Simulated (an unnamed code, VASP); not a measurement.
## NiGe3 in VASP and in the unnamed code

```
Ni Ge
1.0
     4.03528    0.00000    0.00000
     0.00000    4.03528    0.00000
     0.00000    0.00000    4.03528
Ni Ge
1 3
Direct
  0.50000 0.50000 0.50000
  0.50000 0.00000 0.00000
  0.00000 0.50000 0.00000
  0.00000 0.00000 0.50000
```

Alike in both runs: functional PBE; k mesh 12 × 12 × 12; occupations gaussian, width 0.1 eV; collinear spin.

The unnamed code relaxed the structure, and its values are those at the end. VASP's run is a single point on that final structure, the one shown.

|  | VASP | unnamed code |
| --- | --- | --- |
| version | VASP 6.6.1 | unnamed code |
| potentials or method | VASP PAW PBE potentials, release 64 (Ni, Ge_d) | scalar-relativistic, plane waves, PAW |
| plane-wave cutoff (eV) | 520 | 420 |
| valence electrons in the cell | 52 | 60 |

|  | VASP | unnamed code | unnamed code less VASP |
| --- | --- | --- | --- |
| gap on the k mesh at the Fermi level (eV) | none | none | - |
| pressure (GPa) | 0.0 | 0.0 | -0.02 |
| net moment per atom (μB) | 0.00 | 0.00 | 0.000 |

A gap of «none» marks a metal or a gap that the smearing closes. VASP's potentials hold 52 valence electrons a cell and the unnamed code's 60, so a difference there can come from the potentials and not from the codes. The unnamed code's warnings: seeded moment not kept.

How long it took:

|  | VASP | unnamed code |
| --- | --- | --- |
| wall time | not given | 126 s |
| run on | 1 core | 1 thread |
| processor | Intel Xeon Platinum 8488C (Sapphire Rapids) | Arm Neoverse V1 |
| launch command | `mpirun -np 1 vasp_std > vasp.out` | `dft run input.yaml --threads 1 --pin off --max-ram 2560MiB --backend cpu --events-out ev --progress --plain --runs-dir out` |

Each time is that of a single run on a shared host, so it is rough. The unnamed code's time covers its whole relaxation, of 4 steps. The unnamed code was a development build. These times show the scale of the cost.
